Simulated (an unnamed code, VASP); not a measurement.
SnS2 in VASP and in the unnamed code

```
Sn S
1.0
     3.53141    0.00000    0.00000
    -1.76570    3.05829    0.00000
     0.00000    0.00000    5.34854
Sn S
1 2
Direct
  0.00000 0.00000 0.00000
  0.66667 0.33333 0.72870
  0.33333 0.66667 0.27130
```

Change from the starting cell: volume scaled by 0.94, ions relaxed.

Alike in both runs: task relaxation of the atoms; functional PBE; k mesh 14 × 14 × 8; occupations fermi-dirac, width 0.02 eV; no spin polarisation.

|  | VASP | unnamed code |
| --- | --- | --- |
| version | VASP 6.6.1 | unnamed code |
| potentials or method | VASP PAW PBE potentials, release 64 (Sn_d, S) | plane-wave PAW, scalar-relativistic |
| plane-wave cutoff (eV) | 450 | 420 |
| valence electrons in the cell | 26 | 26 |

|  | VASP | unnamed code | unnamed code less VASP |
| --- | --- | --- | --- |
| gap on the k mesh at the Fermi level, each at its own relaxed structure (eV) | 0.90 | 0.88 | -0.016 |

The unnamed code's warnings: stress scf threshold loose.

How long it took:

|  | VASP | unnamed code |
| --- | --- | --- |
| wall time | not given | 20 s |
| run on | 1 core | 1 thread |
| processor | Intel Xeon Platinum 8488C (Sapphire Rapids) | Intel Xeon 6975P-C (Granite Rapids) |
| launch command | `mpirun -np 1 vasp_std > vasp.out` | `dft run input.yaml --threads 1 --pin off --max-ram 3072MiB --backend cpu --events-out ev --progress --plain --runs-dir out` |

Each time is that of a single run on a host shared with other jobs, which can slow it. The unnamed code's time covers its whole relaxation, of 4 steps. The unnamed code was a development build. These times show the scale of the cost.
